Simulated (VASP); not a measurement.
# TiH2 (I4/mmm) in VASP: further runs, part 2 of 2

VASP 6.6.1. The steps go on from the part before.

## Step 4: Single point, PBEsol (7.38 Å³/atom)

This run uses another cell than the first one, of 7.38 Å³/atom.

Input file INCAR:

```
PREC = Accurate ; ENCUT = 520
EDIFF = 1E-7 ; ISMEAR = 0
SIGMA = 0.1 ; LREAL = F
LASPH = T ; NELM = 80
ALGO = Normal ; ISIF = 2
LWAVE = F ; LCHARG = F
GGA = PS ; NBANDS = 14
```

Input file KPOINTS:

```
Automatic mesh
0
Gamma
  18 18 18
```

Input file POSCAR:

```
TiH2
1.0
   -1.6105834506      1.6105834506      2.1329650185
    1.6105834506     -1.6105834506      2.1329650185
    1.6105834506      1.6105834506     -2.1329650185
Ti H
1 2
Direct
    0.0000000000      0.0000000000      0.0000000000
    0.7500000000      0.2500000000      0.5000000000
    0.2500000000      0.7500000000      0.5000000000
```

Run with:

```
$ cat potpaw_PBE.64/Ti_sv/POTCAR potpaw_PBE.64/H/POTCAR > POTCAR
$ mpirun -np 1 vasp_std > vasp.out
```

Wall time 53 s (1 thread of Intel Xeon Platinum 8559C (Emerald Rapids), shared host); peak memory 0.25 GiB.

Results (log left out):

| Property | Result |
| --- | --- |
| Free energy | -16.6139 eV |
| Pressure | -7.8 GPa |
| Band gap on the k mesh | zero (bands 7 and 8 overlap by 0.67 eV) |

Levels at points of the mesh, in eV from the Fermi level:
```tsv
k point	band 3	band 4	band 5	band 6	band 7	band 8	band 9	band 10	band 11	band 12
(0.00, 0.00, 0.00)	-33.22	-33.20	-10.38	-0.36	-0.36	-0.05	0.72	1.22	1.67	14.13
(0.50, 0.00, 0.00)	-33.28	-33.24	-7.14	-5.07	-0.39	0.10	2.12	2.35	4.65	6.83
(0.50, 0.50, 0.00)	-33.33	-33.31	-5.56	-5.41	-2.98	2.15	2.32	2.51	6.60	7.54
(0.50, 0.50, 0.50)	-33.37	-33.37	-6.15	-4.52	-2.88	2.33	2.37	2.37	6.87	6.87
```

Caveat: the cell stands under tension; the PAW data sets were made with another functional, which shifts forces and pressure a little.

## Step 5: Single point, PBEsol (7.66 Å³/atom)

This run uses another cell than the first one, of 7.66 Å³/atom.

Input file INCAR:

```
SYSTEM = TiH2
PREC     = Accurate       ! precision mode
ENCUT    = 520            ! plane-wave cutoff, eV
EDIFF    = 1E-7           ! SCF threshold, eV
ISMEAR   = 0              ! smearing method
SIGMA    = 0.1            ! smearing width, eV
LREAL    = .False.        ! projectors in reciprocal space
LASPH    = .True.         ! aspherical terms in the spheres
NELM     = 60             ! most SCF steps
ALGO     = Normal         ! electronic algorithm
ISIF     = 2              ! what is computed and relaxed
LWAVE    = .False.        ! write WAVECAR
LCHARG   = .True.         ! write CHGCAR
GGA      = PS             ! functional
LELF     = .True.         ! ELF
LVHAR    = .True.       
NBANDS   = 14             ! bands
```

Input file KPOINTS:

```
Automatic mesh
0
Gamma
  18 18 18
  0 0 0
```

Input file POSCAR:

```
TiH2
1.0
   -1.6251358152      1.6251358152      2.1739907617
    1.6251358152     -1.6251358152      2.1739907617
    1.6251358152      1.6251358152     -2.1739907617
Ti H
1 2
Direct
    0.0000000000      0.0000000000      0.0000000000
    0.7500000000      0.2500000000      0.5000000000
    0.2500000000      0.7500000000      0.5000000000
```

Potentials or basis: VASP PAW PBE potentials, release 64 (Ti_sv, H).

Run with:

```
$ cat potpaw_PBE.64/Ti_sv/POTCAR potpaw_PBE.64/H/POTCAR > POTCAR
$ mpirun -np 1 vasp_std > vasp.out
```

OUTCAR:

```text
SYSTEM = TiH2
   PREC = Accurate
   ENCUT = 520
   EDIFF = 1E-7
   ISMEAR = 0
   LREAL = .False.
   LASPH = .True.
   NELM = 60
   ISIF = 2
   GGA = PS

 ion  position               nearest neighbor table
   1  0.000  0.000  0.000-
   2  0.750  0.250  0.500-
   3  0.250  0.750  0.500-

  LATTYP: Found a body centered tetragonal cell.
 ALAT       =     3.2502716304
 C/A-ratio  =     1.3377286633

  Lattice vectors:

 A1 = (  -1.6251358152,   1.6251358152,   2.1739907617)
 A2 = (   1.6251358152,  -1.6251358152,   2.1739907617)
 A3 = (   1.6251358152,   1.6251358152,  -2.1739907617)

Analysis of symmetry for initial positions (statically):
=====================================================================
 Subroutine PRICEL returns:
 Original cell was already a primitive cell.

 Routine SETGRP: Setting up the symmetry group for a
 body centered tetragonal supercell.

 Subroutine GETGRP returns: Found 16 space group operations
 (whereof 16 operations were pure point group operations)
 out of a pool of 16 trial point group operations.

The static configuration has the point symmetry D_4h.

Analysis of symmetry for dynamics (positions and initial velocities):
=====================================================================
 Subroutine PRICEL returns:
 Original cell was already a primitive cell.

 Routine SETGRP: Setting up the symmetry group for a
 body centered tetragonal supercell.

 Subroutine GETGRP returns: Found 16 space group operations
 (whereof 16 operations were pure point group operations)
 out of a pool of 16 trial point group operations.

The dynamic configuration has the point symmetry D_4h.

 Subroutine INISYM returns: Found 16 space group operations
 (whereof 16 operations are pure point group operations),
 and found     1 'primitive' translations

[... 122 lines left out ...]
   LHFCALC =     F    Hartree Fock is set to
   AEXX    =    0.0000 exact exchange contribution
   IVDW    =     0    specifies the selected vdW correction
   LEPSILON=     F    determine dielectric tensor
   LRPA    =     F    only Hartree local field effects (RPA)
 non-spin polarized calculation
 Gauss-broadening in eV      SIGMA  =   0.10
  energy-cutoff  :      520.00
  volume of cell :       22.97
 maximum number of plane-waves:       632
   NGX = 11   NGY = 11   NGZ = 11

 number of electron      14.0000001 magnetization

 Free energy of the ion-electron system (eV)
  ---------------------------------------------------
  ext. energy  EPLUGINS =         0.00000000
  ---------------------------------------------------
  free energy    TOTEN  =       -16.56366892 eV

  energy without entropy =      -16.55608917  energy(sigma->0) =      -16.55987904

 E-fermi :   7.0726     XC(G=0): -11.4405

 val. band max:        7.0702164716   @ k =  -0.1111   0.4444   0.0556
 cond. band min:       7.0783234124   @ k =  -0.0556  -0.4444   0.0556
 fundamental gap:      0.0081069408
 Fermi energy:         7.0725515886

 k-point     1 :       0.0000    0.0000    0.0000
  band No.  band energies     occupation
      1     -50.0129      2.00000
      2     -26.2215      2.00000
      3     -26.2215      2.00000
      4     -26.2032      2.00000
      5      -3.1134      2.00000
      6       6.7419      2.00000
      7       6.7419      2.00000
      8       6.9904      1.75473
      9       7.7241      0.00000
     10       8.2725      0.00000
     11       8.6385      0.00000
     12      20.8873      0.00000
     13      22.1735      0.00000
     14      22.1735      0.00000
[... 377 lines left out ...]
      1     -49.9961      2.00000
      2     -26.3356      2.00000
      3     -26.2417      2.00000
      4     -26.2241      2.00000
      5      -2.1459      2.00000
      6       4.0213      2.00000
      7       7.0042      1.66616
      8       7.2305      0.02548
      9       8.1104      0.00000
     10       8.5944      0.00000
     11      10.9867      0.00000
     12      17.0338      0.00000
     13      19.8512      0.00000
     14      21.1400      0.00000

 [... further k-points ...]

------------------------ aborting loop because EDIFF is reached ----------------------------------------

  FORCE on cell =-STRESS in cart. coord.  units (eV):
  Direction    XX          YY          ZZ          XY          YZ          ZX
  --------------------------------------------------------------------------------------
  -------------------------------------------------------------------------------------
  Total       -1.6968133     -1.6968133     -1.6916349      0.0000000     -0.0000000      0.0000000
  in kB     -118.3716302   -118.3716302   -118.0103787      0.0000000     -0.0000000      0.0000000
  external PRESSURE =    -118.2512130 kB  Pullay stress =       0.0000000 kB

 VOLUME and BASIS-vectors are now :
 -----------------------------------------------------------------------------
  energy-cutoff  :      520.00
  volume of cell :       22.97
      direct lattice vectors                 reciprocal lattice vectors
    -1.625135815  1.625135815  2.173990762     0.000000000  0.307666593  0.229991778
     1.625135815 -1.625135815  2.173990762     0.307666593  0.000000000  0.229991778
     1.625135815  1.625135815 -2.173990762     0.307666593  0.307666593  0.000000000

 POSITION                                       TOTAL-FORCE (eV/Angst)
 -----------------------------------------------------------------------------------
      0.00000      0.00000      0.00000         0.000000      0.000000     -0.000000
      0.00000      1.62514      1.08700        -0.000000      0.000000     -0.000000
      1.62514      0.00000      1.08700         0.000000     -0.000000      0.000000
 -----------------------------------------------------------------------------------
    total drift:                                0.000000      0.000000      0.000000

  FREE ENERGIE OF THE ION-ELECTRON SYSTEM (eV)
  ---------------------------------------------------
  free  energy   TOTEN  =       -16.5636689158 eV

  energy  without entropy=      -16.5560891736  energy(sigma->0) =      -16.55987904
```

OSZICAR:

```text
N       E                     dE             d eps       ncg     rms          rms(c)
DAV:   1     0.974301236617E+02    0.97430E+02   -0.71339E+03 13472   0.114E+03
DAV:   2    -0.138390955324E+02   -0.11127E+03   -0.10729E+03 14322   0.306E+02
DAV:   3    -0.190368901450E+02   -0.51978E+01   -0.51539E+01 18468   0.665E+01
DAV:   4    -0.191469487977E+02   -0.11006E+00   -0.10998E+00 14994   0.855E+00
DAV:   5    -0.191496827527E+02   -0.27340E-02   -0.27339E-02 16000   0.122E+00    0.130E+01
DAV:   6    -0.166385581988E+02    0.25111E+01   -0.35518E+00 14004   0.311E+01    0.245E+00
DAV:   7    -0.165731903514E+02    0.65368E-01   -0.31822E-01 16058   0.452E+00    0.128E+00
DAV:   8    -0.165629983154E+02    0.10192E-01   -0.52555E-02 15732   0.293E+00    0.470E-01
DAV:   9    -0.165638594341E+02   -0.86112E-03   -0.41351E-03 20102   0.808E-01    0.150E-01
DAV:  10    -0.165636753877E+02    0.18405E-03   -0.62133E-04 14228   0.392E-01    0.200E-02
DAV:  11    -0.165636704612E+02    0.49265E-05   -0.37505E-05 15444   0.852E-02    0.133E-02
DAV:  12    -0.165636688056E+02    0.16556E-05   -0.10679E-06 16710   0.116E-02    0.218E-03
DAV:  13    -0.165636689667E+02   -0.16105E-06   -0.12533E-07 13972   0.365E-03    0.847E-04
DAV:  14    -0.165636689158E+02    0.50902E-07   -0.63468E-09  6942   0.973E-04
   1 F= -.16563669E+02 E0= -.16559879E+02  d E =-.757974E-02
```

stdout:

```text
POSCAR found type information on POSCAR TiH
 POSCAR found :  2 types and       3 ions
 scaLAPACK will be used
 -----------------------------------------------------------------------------
|                                                                             |
|                                                                             |
|     You enforced a specific xc type in the INCAR file but a different       |
|     I HOPE YOU KNOW WHAT YOU ARE DOING!                                     |
|                                                                             |
 -----------------------------------------------------------------------------

 LDA part: xc-table for (Slater+PW92), standard interpolation
 POSCAR, INCAR and KPOINTS ok, starting setup
 FFT: planning ... GRIDC
 FFT: planning ... GRID_SOFT
 FFT: planning ... GRID
 WAVECAR not read
 entering main loop
```

Wall time 55 s (1 thread of Intel Xeon Platinum 8559C (Emerald Rapids), shared host); peak memory 0.26 GiB.

Results:

| Property | Result |
| --- | --- |
| Free energy | -16.5637 eV |
| Pressure | -11.8 GPa |
| Band gap on the k mesh | zero (bands 7 and 8 overlap by 0.64 eV) |

Caveat: the cell stands under tension; the PAW data sets were made with another functional, which shifts forces and pressure a little.

## Step 6: Overview

```csv
cell,gap on the mesh (eV),pressure (GPa)
"a = 3.088 Å, angles 117.6, 117.6, 94.2°, 3 atoms",none,-4.1
"a = 3.106 Å, angles 118.1, 118.1, 93.2°, 3 atoms",none,-5.5
"a = 3.120 Å, angles 117.9, 117.9, 93.8°, 3 atoms",none,-7.8
"a = 3.164 Å, angles 118.2, 118.2, 93.2°, 3 atoms",none,-11.8
```

Alike in all rows: task single point; level PBEsol; potentials or basis VASP PAW PBE potentials, release 64 (Ti_sv, H); no spin polarisation; k mesh 18 × 18 × 18; cutoff (eV) 520; smearing gaussian 0.1 eV.

Caveats: the cell stands under tension; the PAW data sets were made with another functional, which shifts forces and pressure a little.

Total energies depend on the potentials used, so only differences within one code and one set of settings carry meaning.
